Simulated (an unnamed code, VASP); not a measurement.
# Two plane-wave programs on BeH2

```xyz
3
Lattice="-1.3971 1.3971 1.9758 1.3971 -1.3971 1.9758 1.3971 1.3971 -1.9758" Properties=species:S:1:pos:R:3 pbc="T T T"
Be    0.0000    0.0000    0.0000
H     0.0000    1.3971    0.9879
H     1.3971    0.0000    0.9879
```

Alike in both runs: functional PBE; k mesh 6 × 6 × 6; occupations gaussian, width 0.15 eV; no spin polarisation.

The unnamed code relaxed the structure, and its values are those at the end. VASP's run is a single point on that final structure, the one shown.

```csv
,VASP,unnamed code
version,VASP 6.6.1,unnamed code
potentials or method,"VASP PAW PBE potentials, release 64 (Be, H), cutoff 600 eV","scalar-relativistic, plane waves, PAW"
valence electrons in the cell,4,4
```

|  | VASP | unnamed code | unnamed code less VASP |
| --- | --- | --- | --- |
| gap on the k mesh at the Fermi level (eV) | none | none | - |
| pressure (GPa) | -0.1 | -0.1 | -0.01 |

A gap of «none» marks a metal or a gap that the smearing closes.

The k mesh is coarse, so the values compare programs but aren't converged.

Run times:

|  | unnamed code | VASP |
| --- | --- | --- |
| wall time | 2.5 s | not given |
| run on | 1 thread | 1 core |
| processor | Intel Xeon 6975P-C (Granite Rapids) | Intel Xeon 8259CL |
| launch command | `dft run input.yaml --threads 1 --pin off --max-ram 2560MiB --backend cpu --events-out ev --progress --plain --runs-dir out` | `mpirun -np 1 vasp_std > vasp.out` |

Each run was timed once on a host shared with other jobs, which can slow it. The unnamed code's time covers its whole relaxation, of 7 steps. The unnamed code was a development build. These times show the scale of the cost.
